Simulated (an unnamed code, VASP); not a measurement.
## Two plane-wave programs on CaSi2N3

```
Ca Si N
1.0
     5.31750    0.00000    0.00000
    -2.65875    4.60509    0.00000
     0.00000    0.00000    3.22144
Ca Si N
1 2 3
Direct
  0.00000 0.00000 0.00000
  0.33333 0.66667 0.00000
  0.66667 0.33333 0.00000
  0.50000 0.00000 0.50000
  0.50000 0.50000 0.50000
  0.00000 0.50000 0.50000
```

Change from the starting cell: species swapped into the YbCo3B2 type (P6/mmm, No. 191).

Alike in both runs: task relaxation of cell and atoms; functional PBE; k mesh 6 × 6 × 6; occupations gaussian, width 0.1 eV; no spin polarisation.

|  | VASP | unnamed code |
| --- | --- | --- |
| version | VASP 6.6.1 | unnamed code |
| potentials or method | VASP PAW PBE potentials, release 64 (Ca_sv, Si, N), cutoff 600 eV | scalar-relativistic, plane waves, PAW |
| valence electrons in the cell | 33 | 33 |

```csv
,VASP,unnamed code,unnamed code less VASP
"gap on the k mesh at the Fermi level, each at its own relaxed structure (eV)",none,none,-
relaxed volume (Å³/atom),10.18,10.18,+0.006
relaxed length of the cell vector where the two differ most in proportion (Å),5.203,5.205,+0.0017
```

A gap of «none» marks a metal or a gap that the smearing closes.

Noted on VASP's run: the volume moved by over 15 %.

Cost of the runs:

- unnamed code: 27 s of wall time on 1 thread of an Arm Neoverse V1, started by `dft run input.yaml --threads 1 --pin off --max-ram 2560MiB --backend cpu --events-out ev --progress --plain --runs-dir out`.

Each time is that of a single run on a host shared with other jobs, which can slow it. The unnamed code's time covers its whole relaxation, of 8 steps. The unnamed code was a development build.
